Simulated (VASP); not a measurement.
A run of VASP 6.6.1:

File INCAR:

```
SYSTEM = ZnSe7
PREC = Accurate
ENCUT = 500
EDIFF = 1E-6
ISMEAR = 0
SIGMA = 0.2
LREAL = .False.
LASPH = .True.
NELM = 120
ALGO = Normal
ISIF = 2
LWAVE = .False.
LCHARG = .False.
GGA = PE
NBANDS = 37
GGA_COMPAT = .False.
```

The input KPOINTS:

```
regular mesh
0
Gamma
  3 3 3
  0 0 0
```

File POSCAR:

```
ZnSe7
1.0
    5.5838375000      0.0000000000      0.0000000000
    0.0000000000      5.5838375000      0.0000000000
    0.0000000000      0.0000000000      5.5838375000
Zn Se
1 7
Direct
    0.0000000000      0.0000000000      0.0000000000
    0.5000000000      0.0000000000      0.0000000000
    0.5000000000      0.0000000000      0.5000000000
    0.5000000000      0.5000000000      0.5000000000
    0.0000000000      0.5000000000      0.5000000000
    0.5000000000      0.5000000000      0.0000000000
    0.0000000000      0.5000000000      0.0000000000
    0.0000000000      0.0000000000      0.5000000000
```

Potentials or basis: VASP PAW PBE potentials, release 64 (Zn, Se).

Run with:

```bash
$ cat potpaw_PBE.64/Zn/POTCAR potpaw_PBE.64/Se/POTCAR > POTCAR
$ mpirun -np 1 vasp_std > vasp.out
```

Hardware: 1 thread of Intel Xeon 8481C (shared host).

Problem. Estimate the wall time of this run.

Solution. It took 29 s on 1 thread of Intel Xeon 8481C (shared host), peak memory 0.26 GiB. Counts: scf iterations 13, k points 4.
